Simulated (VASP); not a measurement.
# C (Cmme) in VASP: a series of runs, part 2 of 2

VASP 6.6.1.

## Step 4: Single point, PBE (normal strain along x +0.0700, normal strain along y -0.0233)

The input, INCAR:

```
SYSTEM = C
ALGO = Normal
EDIFF = 1E-6
ENCUT = 520
GGA = PE
ISIF = 2
ISMEAR = 0
LASPH = .True.
LCHARG = .False.
LREAL = .False.
LWAVE = .False.
NBANDS = 16
NELM = 80
PREC = Accurate
SIGMA = 0.15
```

The input, KPOINTS:

```
k-points
0
Gamma
  18 18 6
  0 0 0
```

The input, POSCAR:

```
C
1.0
    1.3196064893     -2.0862746128      0.0000000000
    1.3196064893      2.0862746128      0.0000000000
    0.0000000000      0.0000000000      8.7070207245
C
4
Direct
    0.0833329406      0.9166670594      0.7503043452
    0.5833329406      0.4166670594      0.2496956548
    0.9166670594      0.0833329406      0.2496956548
    0.4166670594      0.5833329406      0.7503043452
```

Potentials or basis: VASP PAW PBE potentials, release 64 (C).

Started as:

```sh
> cat potpaw_PBE.64/C/POTCAR > POTCAR
> mpirun -np 1 vasp_std > vasp.out
```

OUTCAR:

```text
SYSTEM = C
   EDIFF = 1E-6
   ENCUT = 520
   GGA = PE
   ISIF = 2
   ISMEAR = 0
   LASPH = .True.
   LREAL = .False.
   NELM = 80
   PREC = Accurate

 ion  position               nearest neighbor table
   1  0.083  0.917  0.750-   4 1.39   4 1.49   4 1.49
   2  0.583  0.417  0.250-   3 1.39   3 1.49   3 1.49
   3  0.917  0.083  0.250-   2 1.39   2 1.49   2 1.49
   4  0.417  0.583  0.750-   1 1.39   1 1.49   1 1.49

  LATTYP: Found a base centered orthorhombic cell.
 ALAT       =     2.6392129786
 B/A-ratio  =     1.5809823835
 C/A-ratio  =     3.2990974185

  Lattice vectors:

 A1 = (   1.3196064893,  -2.0862746128,   0.0000000000)
 A2 = (   1.3196064893,   2.0862746128,   0.0000000000)
 A3 = (   0.0000000000,   0.0000000000,   8.7070207245)

Analysis of symmetry for initial positions (statically):
=====================================================================
 Subroutine PRICEL returns:
 Original cell was already a primitive cell.

 Routine SETGRP: Setting up the symmetry group for a
 base centered orthorhombic supercell.

 Subroutine GETGRP returns: Found  8 space group operations
 (whereof  4 operations were pure point group operations)
 out of a pool of  8 trial point group operations.

The static configuration has the point symmetry C_2h.
 The point group associated with its full space group is D_2h.

Analysis of symmetry for dynamics (positions and initial velocities):
=====================================================================
 Subroutine PRICEL returns:
 Original cell was already a primitive cell.

 Routine SETGRP: Setting up the symmetry group for a
 base centered orthorhombic supercell.

 Subroutine GETGRP returns: Found  8 space group operations
 (whereof  4 operations were pure point group operations)
 out of a pool of  8 trial point group operations.

The dynamic configuration has the point symmetry C_2h.
 The point group associated with its full space group is D_2h.

 Subroutine INISYM returns: Found  8 space group operations
 (whereof  4 operations are pure point group operations),
 and found     1 'primitive' translations

----------------------------------------------------------------------------------------

                                     Primitive cell

  volume of cell :      47.9419

  direct lattice vectors                    reciprocal lattice vectors
     1.319606489 -2.086274613  0.000000000     0.378900834 -0.239661642  0.000000000
     1.319606489  2.086274613  0.000000000     0.378900834  0.239661642  0.000000000
     0.000000000  0.000000000  8.707020724     0.000000000  0.000000000  0.114849847

  length of vectors
     2.468583206  2.468583206  8.707020724     0.448334189  0.448334189  0.114849847

  position of ions in fractional coordinates (direct lattice)
     0.083332941  0.916667059  0.750304345
     0.583332941  0.416667059  0.249695655
     0.916667059  0.083332941  0.249695655
     0.416667059  0.583332941  0.750304345

  ion indices of the primitive-cell ions
   primitive index   ion index
                 1           1
                 2           2
                 3           3
                 4           4

[... 26 lines left out ...]
 Following reciprocal coordinates:
            Coordinates               Weight
  0.000000  0.000000  0.000000      1.000000
  0.055556 -0.000000  0.000000      4.000000
  0.111111 -0.000000  0.000000      4.000000
  0.166667 -0.000000  0.000000      4.000000
  0.222222  0.000000  0.000000      4.000000
  0.277778 -0.000000  0.000000      4.000000
[... 16 lines left out ...]
 -0.277778  0.055556  0.000000      4.000000
 -0.222222  0.055556  0.000000      4.000000
 [... further k-points ...]
   k-points           NKPTS =    364   k-points in BZ     NKDIM =    364   number of bands    NBANDS=     16
   number of dos      NEDOS =    301   number of ions     NIONS =      4
   total plane-waves  NPLWV =  22680
   dimension x,y,z NGX =    18 NGY =   18 NGZ =   70
   dimension x,y,z NGXF=    36 NGYF=   36 NGZF=  140
   ions per type =               4
   NGX,Y,Z   is equivalent  to a cutoff of  12.12, 12.12, 13.37 a.u.
   NGXF,Y,Z  is equivalent  to a cutoff of  24.24, 24.24, 26.73 a.u.
 SYSTEM =  C
   PREC   = accura    normal or accurate (medium, high low for compatibility)
   ISTART =      0    job   : 0-new  1-cont  2-samecut
   ICHARG =      2    charge: 1-file 2-atom 10-const
   ISPIN  =      1    spin polarized calculation?
   LNONCOLLINEAR =      F non collinear calculations
   LSORBIT =      F    spin-orbit coupling
   LASPH  =      T    aspherical Exc in radial PAW
   ENCUT  =  520.0 eV  38.22 Ry    6.18 a.u.   4.59  4.59 16.19*2*pi/ulx,y,z
   NELM   =     80;   NELMIN=  2; NELMDL= -5     # of ELM steps
   EDIFF  = 0.1E-05   stopping-criterion for ELM
   LREAL  =      F    real-space projection
   EDIFFG = 0.1E-04   stopping-criterion for IOM
   NSW    =      0    number of steps for IOM
   IBRION =     -1    ionic relax: 0-MD 1-quasi-New 2-CG
   NFREE  =      0    steps in history (QN), initial steepest desc. (CG)
   ISIF   =      2    stress and relaxation
   ISYM   =      2    0-nonsym 1-usesym 2-fastsym
   POTIM  = 0.5000    time-step for ionic-motion
   TEBEG  =    0.0;   TEEND  =   0.0 temperature during run
   PSTRESS=    0.0 pullay stress
   NELECT =      16.0000    total number of electrons
   NUPDOWN=      -1.0000    fix difference up-down
   EMIN   =  10.00;   EMAX   =-10.00  energy-range for DOS
   EFERMI =   0.00;   METHOD = LEGACY
   ISMEAR =     0;   SIGMA  =   0.15  broadening in eV -4-tet -1-fermi 0-gaus
   EFERMI_NEDOS =   21; number of points for ismear=-14 and -15
   IALGO  =     38    algorithm
   IMIX   =      4    mixing-type and parameters
     AMIX     =   0.40;   BMIX     =  1.00
     AMIX_MAG =   1.60;   BMIX_MAG =  1.00
  volume/ion in A,a.u.               =      11.99        80.88
  Fermi-wavevector in a.u.,A,eV,Ry     =   1.135559  2.145895 17.544631  1.289494
  Thomas-Fermi vector in A             =   2.272264
   LORBIT       =      0    0 simple, 1 ext, 2 COOP (PROOUT), +10 PAW based schemes
   GGA     = PE    functional components
   LHFCALC =     F    Hartree Fock is set to
   AEXX    =    0.0000 exact exchange contribution
   IVDW    =     0    specifies the selected vdW correction
   LEPSILON=     F    determine dielectric tensor
   LRPA    =     F    only Hartree local field effects (RPA)
 non-spin polarized calculation
 Gauss-broadening in eV      SIGMA  =   0.15
  energy-cutoff  :      520.00
  volume of cell :       47.94
 maximum number of plane-waves:      1313
   NGX =  9   NGY =  9   NGZ = 33

 number of electron      16.0000005 magnetization

 Free energy of the ion-electron system (eV)
  ---------------------------------------------------
  ext. energy  EPLUGINS =         0.00000000
  ---------------------------------------------------
  free energy    TOTEN  =       -36.40259758 eV

  energy without entropy =      -36.40259738  energy(sigma->0) =      -36.40259748

 E-fermi :   2.3709     XC(G=0):  -8.4866

 val. band max:        1.9244016340   @ k =   0.3889   0.3333   0.0000
 cond. band min:       2.7995996105   @ k =   0.3333   0.3333   0.0000
 fundamental gap:      0.8751979764
 Fermi energy:         2.3709091753

 k-point     1 :       0.0000    0.0000    0.0000
  band No.  band energies     occupation
      1     -16.7155      2.00000
      2     -16.6852      2.00000
      3      -5.0907      2.00000
      4      -4.6547      2.00000
      5      -0.7900      2.00000
      6      -0.7877      2.00000
[... 433 lines left out ...]
      3      -4.0231      2.00000
      4      -3.9797      2.00000
      5      -3.9741      2.00000
      6      -3.6123      2.00000
[... 8 lines left out ...]
     15      11.4926      0.00000
     16      11.5267      0.00000

 [... further k-points ...]

------------------------ aborting loop because EDIFF is reached ----------------------------------------

  FORCE on cell =-STRESS in cart. coord.  units (eV):
  Direction    XX          YY          ZZ          XY          YZ          ZX
  --------------------------------------------------------------------------------------
  -------------------------------------------------------------------------------------
  Total      -13.3148974      3.5664413     -0.0102828      0.0000000      0.0000000      0.0000000
  in kB     -444.9722402    119.1873526     -0.3436430      0.0000000      0.0000000      0.0000000
  external PRESSURE =    -108.7095102 kB  Pullay stress =       0.0000000 kB

 VOLUME and BASIS-vectors are now :
 -----------------------------------------------------------------------------
  energy-cutoff  :      520.00
  volume of cell :       47.94
      direct lattice vectors                 reciprocal lattice vectors
     1.319606489 -2.086274613  0.000000000     0.378900834 -0.239661642  0.000000000
     1.319606489  2.086274613  0.000000000     0.378900834  0.239661642  0.000000000
     0.000000000  0.000000000  8.707020724     0.000000000  0.000000000  0.114849847

 POSITION                                       TOTAL-FORCE (eV/Angst)
 -----------------------------------------------------------------------------------
      1.31961      1.73856      6.53292         0.000000      0.792358     -0.000078
      1.31961     -0.34771      2.17411         0.000000      0.792358      0.000078
      1.31961     -1.73856      2.17411         0.000000     -0.792358      0.000078
      1.31961      0.34771      6.53292         0.000000     -0.792358     -0.000078
 -----------------------------------------------------------------------------------
    total drift:                               -0.000000     -0.000000      0.000000

  FREE ENERGIE OF THE ION-ELECTRON SYSTEM (eV)
  ---------------------------------------------------
  free  energy   TOTEN  =       -36.4025975751 eV

  energy  without entropy=      -36.4025973817  energy(sigma->0) =      -36.40259748
```

OSZICAR:

```text
N       E                     dE             d eps       ncg     rms          rms(c)
DAV:   1     0.453073447361E+02    0.45307E+02   -0.75006E+03 11688   0.886E+02
DAV:   2    -0.347219078935E+02   -0.80029E+02   -0.72438E+02 15960   0.187E+02
DAV:   3    -0.384691301535E+02   -0.37472E+01   -0.37207E+01 15760   0.396E+01
DAV:   4    -0.385125175461E+02   -0.43387E-01   -0.43359E-01 14720   0.508E+00
DAV:   5    -0.385133758544E+02   -0.85831E-03   -0.85819E-03 15472   0.682E-01    0.832E+00
DAV:   6    -0.369358114096E+02    0.15776E+01   -0.11711E+00 14040   0.650E+00    0.484E+00
DAV:   7    -0.363918863093E+02    0.54393E+00   -0.14953E+00 14504   0.736E+00    0.127E+00
DAV:   8    -0.364027011215E+02   -0.10815E-01   -0.60871E-02 13512   0.149E+00    0.188E-01
DAV:   9    -0.364022928841E+02    0.40824E-03   -0.15172E-03 15752   0.265E-01    0.103E-01
DAV:  10    -0.364025760157E+02   -0.28313E-03   -0.46783E-04 13264   0.147E-01    0.439E-02
DAV:  11    -0.364025951607E+02   -0.19145E-04   -0.46453E-05 14520   0.442E-02    0.987E-03
DAV:  12    -0.364025969647E+02   -0.18039E-05   -0.28813E-06 14200   0.113E-02    0.220E-03
DAV:  13    -0.364025975751E+02   -0.61042E-06   -0.43706E-07 10984   0.569E-03
   1 F= -.36402598E+02 E0= -.36402597E+02  d E =-.193424E-06
```

Run time: 86 s. Hardware: 1 thread of Intel Xeon 6975P-C (Granite Rapids), shared host; peak memory 0.3 GiB.

Results:

- Free energy: -36.4026 eV
- Pressure: -10.9 GPa
- Largest force: 0.792 eV/Å

Forces on the atoms (eV/Å):
```
C    0.000  0.792  0.000
C    0.000  0.792  0.000
C    0.000 -0.792  0.000
C    0.000 -0.792  0.000
```

Caveat: the cell differs from its parent crystal (normal strain along x +0.0700, normal strain along y -0.0233); the stress differs along the axes, from -44 to 12 GPa; this functional lacks dispersion, which binds layers or chains, so the pressure and a relaxed spacing across them are unreliable.

## Step 5: Summary

| cell | pressure (GPa) | largest force (eV/Å) |
| --- | --- | --- |
| a = 2.481, b = 2.481, c = 8.707 Å, angles 90.0, 90.0, 118.8°, 4 atoms | -6.5 | 0.18 |
| a = 2.584, b = 2.584, c = 8.707 Å, angles 90.0, 90.0, 124.4°, 4 atoms | -11.1 | 0.35 |
| a = 2.469, b = 2.469, c = 8.707 Å, angles 90.0, 90.0, 115.4°, 4 atoms | -10.9 | 0.79 |

Alike in all rows: task single point; level PBE; potentials or basis VASP PAW PBE potentials, release 64 (C); no spin polarisation; k mesh 18 × 18 × 6; cutoff (eV) 520; smearing gaussian 0.15 eV.

Caveats: this functional lacks dispersion, which binds layers or chains, so the pressure and a relaxed spacing across them are unreliable; the stress differs along the axes, from -17 to -0 GPa (at least some runs); the stress differs along the axes, from -45 to 12 GPa (at least some runs); the stress differs along the axes, from -44 to 12 GPa (at least some runs).

Total energies depend on the potentials used, so only differences within one code and one set of settings carry meaning.
